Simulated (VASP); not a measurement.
A run of VASP 6.6.1:

INCAR

```
  PREC = Accurate
  ENCUT = 600
  EDIFF = 1E-7
  ISMEAR = 0
  SIGMA = 0.1
  LREAL = False
  LASPH = True
  NELM = 60
  ALGO = Normal
  ISIF = 3
  LWAVE = False
  LCHARG = False
  GGA = PE
  IBRION = 2
  NSW = 100
  EDIFFG = -0.01
```

The input KPOINTS:

```
Automatic mesh
0
Gamma
  8 8 6
```

File POSCAR:

```
Ca2Al2O
1.0
    4.4334126167      0.0000000000      0.0000000000
    0.0000000000      4.4334126167      0.0000000000
    0.0000000000      0.0000000000      6.5526522718
Ca Al O
2 2 1
Direct
    0.5000000000      0.0000000000      0.0000000000
    0.0000000000      0.5000000000      0.0000000000
    0.5000000000      0.0000000000      0.5000000000
    0.0000000000      0.5000000000      0.5000000000
    0.5000000000      0.5000000000      0.0000000000
```

Potentials or basis: VASP PAW PBE potentials, release 64 (Ca_sv, Al, O).

Launch:

```console
$ cat potpaw_PBE.64/Ca_sv/POTCAR potpaw_PBE.64/Al/POTCAR potpaw_PBE.64/O/POTCAR > POTCAR
$ mpirun -np 1 vasp_std > vasp.out
```

Hardware: 1 thread of Intel(R) Xeon(R) 6975P-C (Granite Rapids) (shared host).

Question: Estimate the wall time of this run.

Answer: Run time: 3.2 min on 1 thread of Intel(R) Xeon(R) 6975P-C (Granite Rapids), with other jobs on the host, peak memory 0.39 GiB. Counts: scf iterations 44, k points 60, ion steps 4.
